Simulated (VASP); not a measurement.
Here is a VASP 6.6.1 calculation.

INCAR

```
SYSTEM = WS3
PREC = Accurate
ENCUT = 500
EDIFF = 1E-6
ISMEAR = 0
SIGMA = 0.15
LREAL = .False.
LASPH = .True.
NELM = 120
ALGO = Normal
ISIF = 2
LWAVE = .False.
LCHARG = .False.
GGA = PE
NBANDS = 24
GGA_COMPAT = .False.
```

KPOINTS

```
regular mesh
0
Gamma
  3 3 4
  0 0 0
```

POSCAR

```
WS3
1.0
    4.3336173435      0.0000000000      0.0000000000
    0.0000000000      4.3336173435      0.0000000000
    0.0000000000      0.0000000000      3.1290170353
W S
1 3
Direct
    0.0000000000      0.0000000000      0.0000000000
    0.0000000000      0.5000000000      0.5000000000
    0.5000000000      0.0000000000      0.5000000000
    0.5000000000      0.5000000000      0.0000000000
```

Potentials or basis: VASP PAW PBE potentials, release 64 (W_sv, S).

Run with:

```console
$ cat potpaw_PBE.64/W_sv/POTCAR potpaw_PBE.64/S/POTCAR > POTCAR
$ mpirun -np 1 vasp_std > vasp.out
```

(1) What does it give for the pressure?

(2) What does it give for the band gap on the k mesh?

Results:

(1) -0.2 GPa.

(2) zero (bands 16 and 17 overlap by 0.98 eV).

Caveat: the k points lie up to 0.50 Å⁻¹ apart, too coarse for converged energies and pressures of a metal; spin-orbit coupling is left out, which moves the levels of the heavy elements.

Time and hardware: the PBE single point behind this (4 atoms in its input) took 22 s of wall time on one MPI rank of Intel Xeon 8259CL. The host was shared with other jobs, which can slow a run.
